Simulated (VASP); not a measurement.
# Si in VASP: single point with r2SCAN

Aim: the single point of Si with r2SCAN.

Everything below comes from runs of VASP 6.6.1. Logs are shortened: lines on timing, memory, paths and dates and some standing lists are left out, and cuts for length are marked.

**1. The cell of the first run**

The cell holds a slab with vacuum, 8 atoms: a = 3.832 Å, b = 3.832 Å, c = 25.313 Å, α = 90.00°, β = 90.00°, γ = 120.00°.

**2. Single point, r2SCAN**

Contents of POSCAR:

```
Si
1.0
    3.8319083588      0.0000000000      0.0000000000
   -1.9159541794      3.3185299837      0.0000000000
    0.0000000000      0.0000000000     25.3129518340
Si
8
Direct
    0.6666666667      0.3333333333      0.2962910074
    0.3333333333      0.6666666667      0.3279041508
    0.3333333333      0.6666666667      0.4215592880
    0.6666666667      0.3333333333      0.4531724314
    0.6666666667      0.3333333333      0.5468275686
    0.3333333333      0.6666666667      0.5784407120
    0.3333333333      0.6666666667      0.6720958492
    0.6666666667      0.3333333333      0.7037089926
```

Contents of INCAR.step1:

```
SYSTEM = Si
PREC = Accurate
ENCUT = 500
ISMEAR = 0
SIGMA = 0.05
LREAL = .False.
LASPH = .True.
NELM = 300
LDIPOL = .True.
IDIPOL = 3
DIPOL = 0.5 0.5 0.500
EFIELD = -1.5
NBANDS = 26
GGA = PE
ALGO = Normal
EDIFF = 1E-5
LWAVE = .True.
LCHARG = .False.
GGA_COMPAT = .False.
NELMDL = -8
AMIX = 0.1
BMIX = 1E-4
AMIX_MAG = 0.4
BMIX_MAG = 1E-4
KPAR = 4
```

Contents of INCAR.step2:

```
SYSTEM = Si
PREC = Accurate
ENCUT = 500
EDIFF = 1E-6
ISMEAR = 0
SIGMA = 0.05
LREAL = .False.
LASPH = .True.
NELM = 300
ALGO = Normal
ISIF = 2
LWAVE = .False.
LCHARG = .False.
LDIPOL = .True.
IDIPOL = 3
DIPOL = 0.5 0.5 0.500
METAGGA = R2SCAN
LMIXTAU = .True.
EFIELD = -1.5
NBANDS = 26
ISTART = 1
GGA_COMPAT = .False.
AMIX = 0.1
BMIX = 1E-4
AMIX_MAG = 0.4
BMIX_MAG = 1E-4
KPAR = 4
```

Contents of KPOINTS:

```
Automatic mesh
0
Gamma
  9 9 1
  0 0 0
```

Potentials or basis: VASP PAW PBE potentials, release 64 (Si).

On the command line:

```bash
> cat potpaw_PBE.64/Si/POTCAR > POTCAR
> cp INCAR.step1 INCAR
> mpirun -np 4 vasp_std > vasp.out
> cp INCAR.step2 INCAR
> mpirun -np 4 vasp_std > vasp.out
```

OUTCAR:

```text
SYSTEM = Si
   PREC = Accurate
   ENCUT = 500
   EDIFF = 1E-6
   ISMEAR = 0
   LREAL = .False.
   LASPH = .True.
   NELM = 300
   ISIF = 2
   METAGGA = R2SCAN
   ISTART = 1
   AMIX = 0.1
   AMIX_MAG = 0.4

 ion  position               nearest neighbor table
   1  0.667  0.333  0.296-   2 2.35   2 2.35   2 2.35
   2  0.333  0.667  0.328-   1 2.35   1 2.35   1 2.35   3 2.37
   3  0.333  0.667  0.422-   4 2.35   4 2.35   4 2.35   2 2.37
   4  0.667  0.333  0.453-   3 2.35   3 2.35   3 2.35   5 2.37
   5  0.667  0.333  0.547-   6 2.35   6 2.35   6 2.35   4 2.37
   6  0.333  0.667  0.578-   5 2.35   5 2.35   5 2.35   7 2.37
   7  0.333  0.667  0.672-   8 2.35   8 2.35   8 2.35   6 2.37
   8  0.667  0.333  0.704-   7 2.35   7 2.35   7 2.35

  LATTYP: Found a hexagonal cell.
 ALAT       =     3.8319083588
 C/A-ratio  =     6.6058343425

  Lattice vectors:

 A1 = (   3.8319083588,   0.0000000000,   0.0000000000)
 A2 = (  -1.9159541794,   3.3185299837,   0.0000000000)
 A3 = (   0.0000000000,   0.0000000000,  25.3129518340)

Analysis of symmetry for initial positions (statically):
=====================================================================
 Subroutine PRICEL returns:
 Original cell was already a primitive cell.

 Routine SETGRP: Setting up the symmetry group for a
 hexagonal supercell.

 Subroutine GETGRP returns: Found 12 space group operations
 (whereof 12 operations were pure point group operations)
 out of a pool of 24 trial point group operations.

The static configuration has the point symmetry D_3h.

Analysis of symmetry for dynamics (positions and initial velocities):
=====================================================================
 An external electric field (EFIELD) may reduce the allowed symmetry operations
 Subroutine PRICEL returns:
 Original cell was already a primitive cell.

 Routine SETGRP: Setting up the symmetry group for a
 hexagonal supercell.

 Subroutine GETGRP returns: Found  6 space group operations
 (whereof  6 operations were pure point group operations)
 out of a pool of 24 trial point group operations.

The dynamic configuration has the point symmetry C_3v.

 Subroutine INISYM returns: Found  6 space group operations
 (whereof  6 operations are pure point group operations),
 and found     1 'primitive' translations

----------------------------------------------------------------------------------------

                                     Primitive cell

  volume of cell :     321.8872

  direct lattice vectors                    reciprocal lattice vectors
     3.831908359  0.000000000  0.000000000     0.260966575  0.150669122  0.000000000
    -1.915954179  3.318529984  0.000000000     0.000000000  0.301338245  0.000000000
     0.000000000  0.000000000 25.312951834     0.000000000  0.000000000  0.039505468

  length of vectors
     3.831908359  3.831908359 25.312951834     0.301338245  0.301338245  0.039505468

  position of ions in fractional coordinates (direct lattice)
     0.666666667  0.333333333  0.296291007
     0.333333333  0.666666667  0.327904151
     0.333333333  0.666666667  0.421559288
     0.666666667  0.333333333  0.453172431
     0.666666667  0.333333333  0.546827569
     0.333333333  0.666666667  0.578440712
     0.333333333  0.666666667  0.672095849
     0.666666667  0.333333333  0.703708993

  ion indices of the primitive-cell ions
   primitive index   ion index
                 1           1
                 2           2
                 3           3
                 4           4
                 5           5
                 6           6
                 7           7
                 8           8

----------------------------------------------------------------------------------------

 KPOINTS: Automatic mesh

Automatic generation of k-mesh.
 Grid dimensions read from file:
 generate k-points for:    9    9    1

 Generating k-lattice:

  Cartesian coordinates                     Fractional coordinates (reciprocal lattice)
     0.028996286  0.016741014  0.000000000     0.111111111  0.000000000  0.000000000
     0.000000000  0.033482027  0.000000000     0.000000000  0.111111111  0.000000000
     0.000000000  0.000000000  0.039505468     0.000000000  0.000000000  1.000000000

  Length of vectors
     0.033482027  0.033482027  0.039505468

  Shift w.r.t. Gamma in fractional coordinates (k-lattice)
     0.000000000  0.000000000  0.000000000

 Subroutine IBZKPT returns following result:
 ===========================================

 Found     12 irreducible k-points:

 Following reciprocal coordinates:
            Coordinates               Weight
  0.000000  0.000000  0.000000      1.000000
  0.111111 -0.000000  0.000000      6.000000
  0.222222 -0.000000  0.000000      6.000000
  0.333333 -0.000000  0.000000      6.000000
  0.444444 -0.000000  0.000000      6.000000
  0.111111  0.111111  0.000000      6.000000
  0.222222  0.111111  0.000000     12.000000
  0.333333  0.111111  0.000000     12.000000
  0.444444  0.111111  0.000000      6.000000
  0.222222  0.222222  0.000000      6.000000
  0.333333  0.222222  0.000000     12.000000
  0.333333  0.333333  0.000000      2.000000
   k-points           NKPTS =     12   k-points in BZ     NKDIM =     12   number of bands    NBANDS=     26
   number of dos      NEDOS =    301   number of ions     NIONS =      8
   total plane-waves  NPLWV = 150528
   dimension x,y,z NGX =    28 NGY =   28 NGZ =  192
   dimension x,y,z NGXF=    56 NGYF=   56 NGZF=  384
   ions per type =               8
   NGX,Y,Z   is equivalent  to a cutoff of  12.15, 12.15, 12.61 a.u.
   NGXF,Y,Z  is equivalent  to a cutoff of  24.30, 24.30, 25.22 a.u.
 SYSTEM =  Si
   PREC   = accura    normal or accurate (medium, high low for compatibility)
   ISTART =      1    job   : 0-new  1-cont  2-samecut
   ICHARG =      0    charge: 1-file 2-atom 10-const
   ISPIN  =      1    spin polarized calculation?
   LNONCOLLINEAR =      F non collinear calculations
   LSORBIT =      F    spin-orbit coupling
   LASPH  =      T    aspherical Exc in radial PAW
   ENCUT  =  500.0 eV  36.75 Ry    6.06 a.u.   6.99  6.99 46.15*2*pi/ulx,y,z
   NELM   =    300;   NELMIN=  2; NELMDL=  0     # of ELM steps
   EDIFF  = 0.1E-05   stopping-criterion for ELM
   LREAL  =      F    real-space projection
   EDIFFG = 0.1E-04   stopping-criterion for IOM
   NSW    =      0    number of steps for IOM
   IBRION =     -1    ionic relax: 0-MD 1-quasi-New 2-CG
   NFREE  =      0    steps in history (QN), initial steepest desc. (CG)
   ISIF   =      2    stress and relaxation
   ISYM   =      2    0-nonsym 1-usesym 2-fastsym
   POTIM  = 0.5000    time-step for ionic-motion
   TEBEG  =    0.0;   TEEND  =   0.0 temperature during run
   PSTRESS=    0.0 pullay stress
   NELECT =      32.0000    total number of electrons
   NUPDOWN=      -1.0000    fix difference up-down
   EMIN   =  10.00;   EMAX   =-10.00  energy-range for DOS
   EFERMI =   0.00;   METHOD = LEGACY
   ISMEAR =     0;   SIGMA  =   0.05  broadening in eV -4-tet -1-fermi 0-gaus
   EFERMI_NEDOS =   21; number of points for ismear=-14 and -15
   IALGO  =     38    algorithm
   IMIX   =      4    mixing-type and parameters
     AMIX     =   0.10;   BMIX     =  0.00
     AMIX_MAG =   0.40;   BMIX_MAG =  0.00
  volume/ion in A,a.u.               =      40.24       271.53
  Fermi-wavevector in a.u.,A,eV,Ry     =   0.758386  1.433142  7.825380  0.575149
  Thomas-Fermi vector in A             =   1.856945
   LORBIT       =      0    0 simple, 1 ext, 2 COOP (PROOUT), +10 PAW based schemes
   METAGGA = R2SCAN    functional components
   LHFCALC =     F    Hartree Fock is set to
   AEXX    =    0.0000 exact exchange contribution
   IVDW    =     0    specifies the selected vdW correction
   LEPSILON=     F    determine dielectric tensor
   LRPA    =     F    only Hartree local field effects (RPA)
 non-spin polarized calculation
 Gauss-broadening in eV      SIGMA  =   0.05
  energy-cutoff  :      500.00
  volume of cell :      321.89
 maximum number of plane-waves:      8197
 NGX is ok and might be reduce to    28

 dipolmoment           0.000000      0.000000      0.049600 electrons x Angstroem

 number of electron      31.9999999 magnetization

 dipolmoment           0.000000      0.000000     -1.517496 electrons x Angstroem

 Free energy of the ion-electron system (eV)
  ---------------------------------------------------
  ext. energy  EPLUGINS =         0.00000000
  ---------------------------------------------------
  free energy    TOTEN  =       -68.19381336 eV

  energy without entropy =      -68.19011997  energy(sigma->0) =      -68.19196667

 E-fermi :   0.0217     XC(G=0):  -5.6090

 val. band max:       -0.0701179068   @ k =   0.2222   0.1111   0.0000
 cond. band min:       0.0403419782   @ k =   0.0000   0.0000   0.0000
 fundamental gap:      0.1104598850
 Fermi energy:         0.0217122645

 k-point     1 :       0.0000    0.0000    0.0000
  band No.  band energies     occupation
      1     -12.3560      2.00000
      2     -11.7516      2.00000
      3     -10.9497      2.00000
      4     -10.3103      2.00000
      5      -6.5605      2.00000
      6      -4.8854      2.00000
[... 18 lines left out ...]
     25       3.3552      0.00000
     26       3.5832      0.00000

 k-point     2 :       0.1111   -0.0000    0.0000
  band No.  band energies     occupation
      1     -12.2053      2.00000
      2     -11.6013      2.00000
      3     -10.7981      2.00000
      4     -10.1558      2.00000
      5      -6.4886      2.00000
      6      -4.8391      2.00000
[... 18 lines left out ...]
     25       3.7451      0.00000
[... 260 lines left out ...]
     25       4.9601      0.00000
     26       5.1414      0.00000

 k-point    12 :       0.3333    0.3333    0.0000
  band No.  band energies     occupation
      1      -9.1198      2.00000
      2      -9.1176      2.00000
      3      -8.8858      2.00000
      4      -7.7173      2.00000
      5      -7.4348      2.00000
      6      -7.1341      2.00000
[... 18 lines left out ...]
     25       5.3350      0.00000
     26       5.3502      0.00000

------------------------ aborting loop because EDIFF is reached ----------------------------------------

 vacuum level on the upper side and lower side of the slab       (xc-potential included)         8.108        -7.632

  FORCE on cell =-STRESS in cart. coord.  units (eV):
  Direction    XX          YY          ZZ          XY          YZ          ZX
  --------------------------------------------------------------------------------------
  -------------------------------------------------------------------------------------
  Total       -0.1394519     -0.1394519     -1.4127022     -0.0000000     -0.0000000      0.0000000
  in kB       -0.6941151     -0.6941151     -7.0316549     -0.0000000     -0.0000000      0.0000000
  external PRESSURE =      -2.8066283 kB  Pullay stress =       0.0000000 kB

 VOLUME and BASIS-vectors are now :
 -----------------------------------------------------------------------------
  energy-cutoff  :      500.00
  volume of cell :      321.89
      direct lattice vectors                 reciprocal lattice vectors
     3.831908359  0.000000000  0.000000000     0.260966575  0.150669122  0.000000000
    -1.915954179  3.318529984  0.000000000     0.000000000  0.301338245  0.000000000
     0.000000000  0.000000000 25.312951834     0.000000000  0.000000000  0.039505468

 POSITION                                       TOTAL-FORCE (eV/Angst)
 -----------------------------------------------------------------------------------
      1.91595      1.10618      7.50000         0.000000      0.000000      0.522994
     -0.00000      2.21235      8.30022        -0.000000     -0.000000     -0.735884
     -0.00000      2.21235     10.67091         0.000000     -0.000000      0.256995
      1.91595      1.10618     11.47113        -0.000000      0.000000     -0.045016
      1.91595      1.10618     13.84182        -0.000000     -0.000000      0.052238
     -0.00000      2.21235     14.64204        -0.000000     -0.000000     -0.267112
     -0.00000      2.21235     17.01273         0.000000     -0.000000      0.972298
      1.91595      1.10618     17.81295         0.000000     -0.000000     -0.756512
 -----------------------------------------------------------------------------------
    total drift:                               -0.000003     -0.000001      0.026003

  FREE ENERGIE OF THE ION-ELECTRON SYSTEM (eV)
  ---------------------------------------------------
  free  energy   TOTEN  =       -68.1938133593 eV

  energy  without entropy=      -68.1901199711  energy(sigma->0) =      -68.19196667

 vacuum level on the upper side and lower side of the slab        14.513        -2.259
```

Run time: 28 min. Hardware: 4 MPI ranks of Intel Xeon Platinum 8259CL at 2.50GHz (Skylake/Cascade Lake), shared host; peak memory 0.44 GiB.

Results:

```yaml
Free_energy: -68.1938 eV
Largest_force: 0.972 eV/Å
Band_gap_on_the_k_mesh: zero (bands 16 and 17 overlap by 0.31 eV)
```

Forces in eV/Å, atoms in the order of the input:
```
Si   0.000  0.000  0.523
Si   0.000  0.000 -0.736
Si   0.000  0.000  0.257
Si   0.000  0.000 -0.045
Si   0.000  0.000  0.052
Si   0.000  0.000 -0.267
Si   0.000  0.000  0.972
Si   0.000  0.000 -0.757
```

Caveat: the PAW data sets were made with another functional, which shifts forces and pressure a little.

The gap in the log of VASP goes by the Fermi energy; the results here count the filled bands.